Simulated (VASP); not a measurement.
# CoO (F-43m) in VASP: notebook

Runs on CoO. Level: r2SCAN+U. Tasks: single point.

Everything below comes from runs of VASP 6.6.1. Logs are shortened: lines on timing, memory, paths and dates and some standing lists are left out, and cuts for length are marked.

### 1 The cell of the first run

Symmetry: F-43m, No. 216, cubic system. Conventional cell: a = 4.541 Å, b = 4.541 Å, c = 4.541 Å, α = 90.00°, β = 90.00°, γ = 90.00°. Within 2.6 Å of Co (site symmetry -43m) lie 4 O at 1.97 Å. Within 2.6 Å of O (site symmetry -43m) lie 4 Co at 1.97 Å.

### 2 Single point, r2SCAN+U

The input, POSCAR:

```
CoO
1.0
    0.0000000000      2.2707273073      2.2707273073
    2.2707273073      0.0000000000      2.2707273073
    2.2707273073      2.2707273073      0.0000000000
Co O
1 1
Direct
    0.0000000000      0.0000000000      0.0000000000
    0.2500000000      0.2500000000      0.2500000000
```

The input, INCAR.step1:

```
ALGO     = Normal         # electronic algorithm
EDIFF    = 1E-5           # SCF threshold, eV
ENCUT    = 660            # plane-wave cutoff, eV
GGA      = PE             # functional
GGA_COMPAT= F            
ISMEAR   = 0              # smearing method
LASPH    = T              # aspherical terms in the spheres
LCHARG   = F              # write CHGCAR
LDAU     = T              # DFT+U
LDAUJ    = 0 0          
LDAUL    = 2 -1           # shell
LDAUTYPE = 2            
LDAUU    = 3.32 0         # U, eV
LMAXMIX  = 4              # l up to which the mixer works
LREAL    = F              # projectors in reciprocal space
LWAVE    = T              # write WAVECAR
NBANDS   = 14             # bands
NELM     = 200            # most SCF steps
PREC     = Accurate       # precision mode
SIGMA    = 0.02           # smearing width, eV
```

The input, INCAR.step2:

```
ALGO     = Normal         # electronic algorithm
EDIFF    = 1E-6           # SCF threshold, eV
ENCUT    = 660            # plane-wave cutoff, eV
GGA_COMPAT= F            
ISIF     = 2              # what is computed and relaxed
ISMEAR   = 0              # smearing method
ISTART   = 1            
LASPH    = T              # aspherical terms in the spheres
LCHARG   = F              # write CHGCAR
LDAU     = T              # DFT+U
LDAUJ    = 0 0          
LDAUL    = 2 -1           # shell
LDAUPRINT= 1            
LDAUTYPE = 2            
LDAUU    = 3.32 0         # U, eV
LMAXMIX  = 4              # l up to which the mixer works
LMIXTAU  = T            
LREAL    = F              # projectors in reciprocal space
LWAVE    = F              # write WAVECAR
METAGGA  = R2SCAN         # meta-GGA
NBANDS   = 14             # bands
NELM     = 200            # most SCF steps
PREC     = Accurate       # precision mode
SIGMA    = 0.02           # smearing width, eV
```

The input, KPOINTS:

```
k-points
0
Gamma
  10 10 10
```

Potentials or basis: VASP PAW PBE potentials, release 64 (Co, O).

The run is started by

```console
$ cat potpaw_PBE.64/Co/POTCAR potpaw_PBE.64/O/POTCAR > POTCAR
$ cp INCAR.step1 INCAR
$ mpirun -np 1 vasp_std > vasp.out
$ cp INCAR.step2 INCAR
$ mpirun -np 1 vasp_std > vasp.out
```

OUTCAR:

```text
EDIFF = 1E-6
   ENCUT = 660
   ISIF = 2
   ISMEAR = 0
   ISTART = 1
   LASPH = T
   LREAL = F
   METAGGA = R2SCAN
   NELM = 200
   PREC = Accurate

 ion  position               nearest neighbor table
   1  0.000  0.000  0.000-   2 1.97   2 1.97   2 1.97   2 1.97
   2  0.250  0.250  0.250-   1 1.97   1 1.97   1 1.97   1 1.97

  LATTYP: Found a face centered cubic cell.
 ALAT       =     4.5414546146

  Lattice vectors:

 A1 = (   0.0000000000,   2.2707273073,   2.2707273073)
 A2 = (   2.2707273073,   0.0000000000,   2.2707273073)
 A3 = (   2.2707273073,   2.2707273073,   0.0000000000)

Analysis of symmetry for initial positions (statically):
=====================================================================
 Subroutine PRICEL returns:
 Original cell was already a primitive cell.

 Routine SETGRP: Setting up the symmetry group for a
 face centered cubic supercell.

 Subroutine GETGRP returns: Found 24 space group operations
 (whereof 24 operations were pure point group operations)
 out of a pool of 48 trial point group operations.

The static configuration has the point symmetry T_d .

Analysis of symmetry for dynamics (positions and initial velocities):
=====================================================================
 Subroutine PRICEL returns:
 Original cell was already a primitive cell.

 Routine SETGRP: Setting up the symmetry group for a
 face centered cubic supercell.

 Subroutine GETGRP returns: Found 24 space group operations
 (whereof 24 operations were pure point group operations)
 out of a pool of 48 trial point group operations.

The dynamic configuration has the point symmetry T_d .

 Subroutine INISYM returns: Found 24 space group operations
 (whereof 24 operations are pure point group operations),
 and found     1 'primitive' translations

----------------------------------------------------------------------------------------

                                     Primitive cell

  volume of cell :      23.4167

  direct lattice vectors                    reciprocal lattice vectors
     0.000000000  2.270727307  2.270727307    -0.220193767  0.220193767  0.220193767
     2.270727307  0.000000000  2.270727307     0.220193767 -0.220193767  0.220193767
     2.270727307  2.270727307  0.000000000     0.220193767  0.220193767 -0.220193767

  length of vectors
     3.211293354  3.211293354  3.211293354     0.381386792  0.381386792  0.381386792

  position of ions in fractional coordinates (direct lattice)
     0.000000000  0.000000000  0.000000000
     0.250000000  0.250000000  0.250000000

  ion indices of the primitive-cell ions
   primitive index   ion index
                 1           1
                 2           2

----------------------------------------------------------------------------------------

 KPOINTS: k-points

Automatic generation of k-mesh.
 Grid dimensions read from file:
 generate k-points for:   10   10   10

 Generating k-lattice:

  Cartesian coordinates                     Fractional coordinates (reciprocal lattice)
    -0.022019377  0.022019377  0.022019377     0.100000000  0.000000000  0.000000000
     0.022019377 -0.022019377  0.022019377     0.000000000  0.100000000  0.000000000
     0.022019377  0.022019377 -0.022019377     0.000000000  0.000000000  0.100000000

  Length of vectors
     0.038138679  0.038138679  0.038138679

  Shift w.r.t. Gamma in fractional coordinates (k-lattice)
     0.000000000  0.000000000  0.000000000

 Subroutine IBZKPT returns following result:
 ===========================================

 Found     47 irreducible k-points:

 Following reciprocal coordinates:
            Coordinates               Weight
  0.000000  0.000000  0.000000      1.000000
  0.100000  0.000000  0.000000      8.000000
  0.200000  0.000000  0.000000      8.000000
  0.300000  0.000000  0.000000      8.000000
  0.400000  0.000000  0.000000      8.000000
  0.500000  0.000000  0.000000      4.000000
[... 16 lines left out ...]
  0.300000  0.300000  0.000000      6.000000
  0.400000  0.300000  0.000000     24.000000
[... 29 lines left out ...]
  o =  0.6060  v =  0.0000  0.0000  0.0000  0.0000  0.0000  0.0000  0.3074 -0.0000  0.9516 -0.0000      0.0000  0.0000  0.0000  0.0000  0.0000  0.0000  0.0000  0.0000  0.0000  0.0000
  o =  0.9378  v =  0.0000  0.0000  0.0000  0.0000  0.0000  0.0000  0.0000 -0.9996 -0.0000 -0.0270      0.0000  0.0000  0.0000  0.0000  0.0000  0.0000  0.0000  0.0000  0.0000  0.0000
  o =  0.9378  v =  0.0000  0.0000 -0.9996 -0.0000 -0.0270  0.0000  0.0000  0.0000  0.0000  0.0000      0.0000  0.0000  0.0000  0.0000  0.0000  0.0000  0.0000  0.0000  0.0000  0.0000
  o =  0.9378  v =  0.0000  0.0000  0.0000  0.0000  0.0000  0.0000  0.0000 -0.0270  0.0000  0.9996      0.0000  0.0000  0.0000  0.0000  0.0000  0.0000  0.0000  0.0000  0.0000  0.0000
  o =  0.9378  v =  0.0000  0.0000 -0.0270  0.0000  0.9996  0.0000  0.0000  0.0000  0.0000  0.0000      0.0000  0.0000  0.0000  0.0000  0.0000  0.0000  0.0000  0.0000  0.0000  0.0000

 number of electron      15.0000001 magnetization

 Free energy of the ion-electron system (eV)
  ---------------------------------------------------
  ext. energy  EPLUGINS =         0.00000000
  ---------------------------------------------------
  free energy    TOTEN  =       -17.12926306 eV

  energy without entropy =      -17.12830503  energy(sigma->0) =      -17.12878404

 E-fermi :   5.5521     XC(G=0): -11.7437

 val. band max:        5.5469289342   @ k =   0.5000   0.3000   0.0000
 cond. band min:       5.5580807988   @ k =   0.3000   0.3000   0.0000
 fundamental gap:      0.0111518647
 Fermi energy:         5.5520923940

 k-point     1 :       0.0000    0.0000    0.0000
  band No.  band energies     occupation
      1     -15.6628      2.00000
      2      -0.3481      2.00000
      3      -0.3481      2.00000
      4      -0.3481      2.00000
      5       3.0209      2.00000
      6       3.0209      2.00000
      7       6.1686      0.00000
      8       6.9156      0.00000
      9       6.9156      0.00000
     10       6.9156      0.00000
     11      20.5499      0.00000
     12      20.5499      0.00000
     13      20.5499      0.00000
     14      26.2441      0.00000

 k-point     2 :       0.1000    0.0000    0.0000
  band No.  band energies     occupation
      1     -15.6126      2.00000
      2      -0.5240      2.00000
      3      -0.3247      2.00000
      4      -0.3247      2.00000
      5       3.0223      2.00000
      6       3.0224      2.00000
      7       6.3226      0.00000
      8       6.8517      0.00000
      9       6.8517      0.00000
     10       7.0047      0.00000
[... 362 lines left out ...]
 k-point    24 :       0.4000    0.3000    0.0000
  band No.  band energies     occupation
      1     -15.0968      2.00000
      2      -1.5889      2.00000
      3      -0.0009      2.00000
      4       0.0553      2.00000
      5       3.0937      2.00000
      6       3.2869      2.00000
      7       4.9935      2.00000
      8       5.6468      0.00000
      9       5.6615      0.00000
     10      10.6758      0.00000
     11      16.7007      0.00000
     12      17.3119      0.00000
     13      20.2831      0.00000
     14      20.8105      0.00000

 [... further k-points ...]
[... 5 lines left out ...]
  --------------------------------------------------------------------------------------
  -------------------------------------------------------------------------------------
  Total       -3.3577554     -3.3577554     -3.3577554     -0.0000000      0.0000000      0.0000000
  in kB     -229.7389826   -229.7389826   -229.7389826     -0.0000000      0.0000000      0.0000000
  external PRESSURE =    -229.7389826 kB  Pullay stress =       0.0000000 kB

 VOLUME and BASIS-vectors are now :
 -----------------------------------------------------------------------------
  energy-cutoff  :      660.00
  volume of cell :       23.42
      direct lattice vectors                 reciprocal lattice vectors
     0.000000000  2.270727307  2.270727307    -0.220193767  0.220193767  0.220193767
     2.270727307  0.000000000  2.270727307     0.220193767 -0.220193767  0.220193767
     2.270727307  2.270727307  0.000000000     0.220193767  0.220193767 -0.220193767

 POSITION                                       TOTAL-FORCE (eV/Angst)
 -----------------------------------------------------------------------------------
      0.00000      0.00000      0.00000        -0.000000     -0.000000     -0.000000
      1.13536      1.13536      1.13536         0.000000      0.000000      0.000000
 -----------------------------------------------------------------------------------
    total drift:                               -0.000000     -0.000000     -0.000000

  FREE ENERGIE OF THE ION-ELECTRON SYSTEM (eV)
  ---------------------------------------------------
  free  energy   TOTEN  =       -17.1292630556 eV

  energy  without entropy=      -17.1283050283  energy(sigma->0) =      -17.12878404
```

Run time: 3 min. Hardware: 1 thread of Intel Xeon (Emerald Rapids), shared host; peak memory 0.17 GiB.

Results:

```yaml
Free_energy: -17.1293 eV
Pressure: -23.0 GPa
Band_gap_on_the_k_mesh: zero (an odd number of electrons rules out a gap without spin polarisation)
```

Eigenvalues of the final occupation matrices:
| site | spin | trace | eigenvalues |
| --- | --- | --- | --- |
| site 1 d | 1 | 3.69 | 0.61 0.61 0.61 0.94 0.94 |
| site 1 d | 2 | 3.69 | 0.61 0.61 0.61 0.94 0.94 |

Caveat: the cell stands under tension; the PAW data sets were made with another functional, which shifts forces and pressure a little; an odd number of electrons without spin polarisation forces a metal; a magnetic or distorted state may lie lower; the run has no spin polarisation; U without spin polarisation on a metal has little footing. Spin polarisation is off, so any magnetic state and its effect on volume and gap are missing.

### 3 Single point, r2SCAN+U

This run uses another cell than the first one, of 11.22 Å³/atom.

The input, POSCAR:

```
CoO
1.0
    0.0000000000      2.2387409719      2.2387409719
    2.2387409719      0.0000000000      2.2387409719
    2.2387409719      2.2387409719      0.0000000000
Co O
1 1
Direct
    0.0000000000      0.0000000000      0.0000000000
    0.2500000000      0.2500000000      0.2500000000
```

The input, INCAR.step1:

```
  PREC = Accurate
  ENCUT = 660
  ISMEAR = 0
  SIGMA = 0.02
  LREAL = False
  LASPH = True
  NELM = 200
  LMAXMIX = 4
  LDAU = True
  LDAUTYPE = 2
  LDAUL = 2 -1
  LDAUU = 3.32 0
  LDAUJ = 0 0
  NBANDS = 14
  GGA = PE
  ALGO = Normal
  EDIFF = 1E-5
  LWAVE = True
  LCHARG = False
  GGA_COMPAT = False
```

The input, INCAR.step2:

```
  PREC = Accurate
  ENCUT = 660
  EDIFF = 1E-6
  ISMEAR = 0
  SIGMA = 0.02
  LREAL = False
  LASPH = True
  NELM = 200
  ALGO = Normal
  ISIF = 2
  LWAVE = False
  LCHARG = False
  LMAXMIX = 4
  LDAU = True
  LDAUTYPE = 2
  LDAUL = 2 -1
  LDAUU = 3.32 0
  LDAUJ = 0 0
  LDAUPRINT = 1
  METAGGA = R2SCAN
  LMIXTAU = True
  NBANDS = 14
  ISTART = 1
  GGA_COMPAT = False
```

The input, KPOINTS:

```
regular mesh
0
Gamma
  10 10 10
```

Potentials or basis: VASP PAW PBE potentials, release 64 (Co, O).

The run is started by

```console
$ cat potpaw_PBE.64/Co/POTCAR potpaw_PBE.64/O/POTCAR > POTCAR
$ cp INCAR.step1 INCAR
$ mpirun -np 1 vasp_std > vasp.out
$ cp INCAR.step2 INCAR
$ mpirun -np 1 vasp_std > vasp.out
```

It took 88 s on 1 thread of Intel Xeon 8481C, shared host; peak memory 0.18 GiB.

It converged, with:

| Item | Value |
| --- | --- |
| Free energy | -17.2547 eV |
| Pressure | -18.7 GPa |
| Band gap on the k mesh | zero (an odd number of electrons rules out a gap without spin polarisation) |

Levels at points of the mesh, in eV from the Fermi level:
| k point | band 5 | band 6 | band 7 | band 8 | band 9 | band 10 |
| --- | --- | --- | --- | --- | --- | --- |
| (0.00, 0.00, 0.00) | -2.59 | -2.59 | 0.67 | 1.44 | 1.44 | 1.44 |
| (0.50, 0.00, 0.00) | -2.26 | -2.26 | -1.02 | 0.51 | 0.51 | 6.46 |
| (0.50, 0.50, 0.00) | -2.24 | -1.84 | -1.78 | -0.32 | -0.32 | 6.10 |

Eigenvalues of the final occupation matrices:
| site | spin | trace | eigenvalues |
| --- | --- | --- | --- |
| site 1 d | 1 | 3.71 | 0.61 0.61 0.61 0.94 0.94 |
| site 1 d | 2 | 3.71 | 0.61 0.61 0.61 0.94 0.94 |

Caveat: the cell stands under tension; the PAW data sets were made with another functional, which shifts forces and pressure a little; an odd number of electrons without spin polarisation forces a metal; a magnetic or distorted state may lie lower; the run has no spin polarisation; U without spin polarisation on a metal has little footing.

### 4 Single point, r2SCAN+U

This run uses another cell than the first one, of 12.20 Å³/atom.

The input, POSCAR:

```
CoO
1.0
    0.0000000000      2.3018370267      2.3018370267
    2.3018370267      0.0000000000      2.3018370267
    2.3018370267      2.3018370267      0.0000000000
Co O
1 1
Direct
    0.0000000000      0.0000000000      0.0000000000
    0.2500000000      0.2500000000      0.2500000000
```

The input, INCAR.step1:

```
ALGO = Normal
EDIFF = 1E-5
ENCUT = 660
GGA = PE
GGA_COMPAT = False
ISMEAR = 0
LASPH = True
LCHARG = False
LDAU = True
LDAUJ = 0 0
LDAUL = 2 -1
LDAUTYPE = 2
LDAUU = 3.32 0
LMAXMIX = 4
LREAL = False
LWAVE = True
NBANDS = 14
NELM = 200
PREC = Accurate
SIGMA = 0.02
```

The input, INCAR.step2:

```
ALGO = Normal
EDIFF = 1E-6
ENCUT = 660
GGA_COMPAT = False
ISIF = 2
ISMEAR = 0
ISTART = 1
LASPH = True
LCHARG = True
LDAU = True
LDAUJ = 0 0
LDAUL = 2 -1
LDAUPRINT = 1
LDAUTYPE = 2
LDAUU = 3.32 0
LELF = True
LMAXMIX = 4
LMIXTAU = True
LREAL = False
LVHAR = True
LWAVE = False
METAGGA = R2SCAN
NBANDS = 14
NELM = 200
PREC = Accurate
SIGMA = 0.02
```

The input, KPOINTS:

```
k-points
0
Gamma
  10 10 10
```

The run is started by

```console
$ cat potpaw_PBE.64/Co/POTCAR potpaw_PBE.64/O/POTCAR > POTCAR
$ cp INCAR.step1 INCAR
$ mpirun -np 1 vasp_std > vasp.out
$ cp INCAR.step2 INCAR
$ mpirun -np 1 vasp_std > vasp.out
```

It took 83 s on 1 thread of Intel Xeon 8481C, shared host; peak memory 0.18 GiB.

It converged, with:

| Quantity | Value |
| --- | --- |
| Free energy | -16.9813 eV |
| Pressure | -26.2 GPa |
| Band gap on the k mesh | zero (an odd number of electrons rules out a gap without spin polarisation) |

Levels at points of the mesh, in eV from the Fermi level:
```tsv
k point	band 4	band 5	band 6	band 7	band 8	band 9	band 10	band 11
(0.00, 0.00, 0.00)	-5.61	-2.48	-2.48	0.57	1.29	1.29	1.29	14.70
(0.50, 0.00, 0.00)	-5.47	-2.17	-2.17	-0.89	0.47	0.47	6.11	7.39
(0.50, 0.50, 0.00)	-5.09	-2.19	-1.76	-1.57	-0.26	-0.26	5.86	10.20
```

Eigenvalues of the final occupation matrices:
| site | spin | trace | eigenvalues |
| --- | --- | --- | --- |
| site 1 d | 1 | 3.68 | 0.60 0.60 0.60 0.94 0.94 |
| site 1 d | 2 | 3.68 | 0.60 0.60 0.60 0.94 0.94 |

Caveat: the cell stands under tension; the PAW data sets were made with another functional, which shifts forces and pressure a little; an odd number of electrons without spin polarisation forces a metal; a magnetic or distorted state may lie lower; the run has no spin polarisation; U without spin polarisation on a metal has little footing.

### 5 Single point, r2SCAN+U

This run uses another cell than the first one, of 13.42 Å³/atom.

The input, POSCAR:

```
CoO
1.0
    0.0000000000      2.3761405916      2.3761405916
    2.3761405916      0.0000000000      2.3761405916
    2.3761405916      2.3761405916      0.0000000000
Co O
1 1
Direct
    0.0000000000      0.0000000000      0.0000000000
    0.2500000000      0.2500000000      0.2500000000
```

The input, INCAR.step1:

```
SYSTEM = CoO
PREC = Accurate ; ENCUT = 660
ISMEAR = 0 ; SIGMA = 0.02
LREAL = .FALSE. ; LASPH = .TRUE.
NELM = 200 ; LMAXMIX = 4
LDAU = .TRUE. ; LDAUTYPE = 2
LDAUL = 2 -1 ; LDAUU = 3.32 0
LDAUJ = 0 0 ; NBANDS = 14
GGA = PE ; ALGO = Normal
EDIFF = 1E-5 ; LWAVE = .TRUE.
LCHARG = .FALSE. ; GGA_COMPAT = .FALSE.
```

The input, INCAR.step2:

```
SYSTEM = CoO
PREC = Accurate ; ENCUT = 660
EDIFF = 1E-6 ; ISMEAR = 0
SIGMA = 0.02 ; LREAL = .FALSE.
LASPH = .TRUE. ; NELM = 200
ALGO = Normal ; ISIF = 2
LWAVE = .FALSE. ; LCHARG = .FALSE.
LMAXMIX = 4 ; LDAU = .TRUE.
LDAUTYPE = 2 ; LDAUL = 2 -1
LDAUU = 3.32 0 ; LDAUJ = 0 0
LDAUPRINT = 1 ; METAGGA = R2SCAN
LMIXTAU = .TRUE. ; NBANDS = 14
ISTART = 1 ; GGA_COMPAT = .FALSE.
```

The input, KPOINTS:

```
Automatic mesh
0
G
  10 10 10
  0 0 0
```

The run is started by

```console
$ cat potpaw_PBE.64/Co/POTCAR potpaw_PBE.64/O/POTCAR > POTCAR
$ cp INCAR.step1 INCAR
$ mpirun -np 1 vasp_std > vasp.out
$ cp INCAR.step2 INCAR
$ mpirun -np 1 vasp_std > vasp.out
```

It took 1.8 min on 1 thread of Intel Xeon 8481C, shared host; peak memory 0.18 GiB.

It converged, with:

```
Free energy            : -16.5469 eV
Pressure               : -31.0 GPa
Band gap on the k mesh : zero (an odd number of electrons rules out a gap without spin polarisation)
```

Levels at points of the mesh, in eV from the Fermi level:
| k point | band 5 | band 6 | band 7 | band 8 | band 9 | band 10 |
| --- | --- | --- | --- | --- | --- | --- |
| (0.00, 0.00, 0.00) | -2.37 | -2.37 | 0.48 | 1.14 | 1.14 | 1.14 |
| (0.50, 0.00, 0.00) | -2.09 | -2.09 | -0.77 | 0.43 | 0.43 | 5.74 |
| (0.50, 0.50, 0.00) | -2.14 | -1.74 | -1.30 | -0.20 | -0.20 | 5.63 |

Eigenvalues of the final occupation matrices:
| site | spin | trace | eigenvalues |
| --- | --- | --- | --- |
| site 1 d | 1 | 3.65 | 0.59 0.59 0.59 0.94 0.94 |
| site 1 d | 2 | 3.65 | 0.59 0.59 0.59 0.94 0.94 |

Caveat: the cell stands under tension; the PAW data sets were made with another functional, which shifts forces and pressure a little; an odd number of electrons without spin polarisation forces a metal; a magnetic or distorted state may lie lower; the run has no spin polarisation; U without spin polarisation on a metal has little footing.

### 6 Overview

| cell | gap on the mesh (eV) | pressure (GPa) |
| --- | --- | --- |
| a = 3.211 Å, angles 60.0°, 2 atoms | none | -23.0 |
| a = 3.166 Å, angles 60.0°, 2 atoms | none | -18.7 |
| a = 3.255 Å, angles 60.0°, 2 atoms | none | -26.2 |
| a = 3.360 Å, angles 60.0°, 2 atoms | none | -31.0 |

Alike in all rows: task single point; level r2SCAN+U; potentials or basis VASP PAW PBE potentials, release 64 (Co, O); no spin polarisation; Co d U = 3.32 eV; k mesh 10 × 10 × 10; cutoff (eV) 660; smearing gaussian 0.02 eV.

Caveats: the cell stands under tension; the PAW data sets were made with another functional, which shifts forces and pressure a little; an odd number of electrons without spin polarisation forces a metal; a magnetic or distorted state may lie lower; the run has no spin polarisation; U without spin polarisation on a metal has little footing.

Total energies depend on the potentials used, so only differences within one code and one set of settings carry meaning.
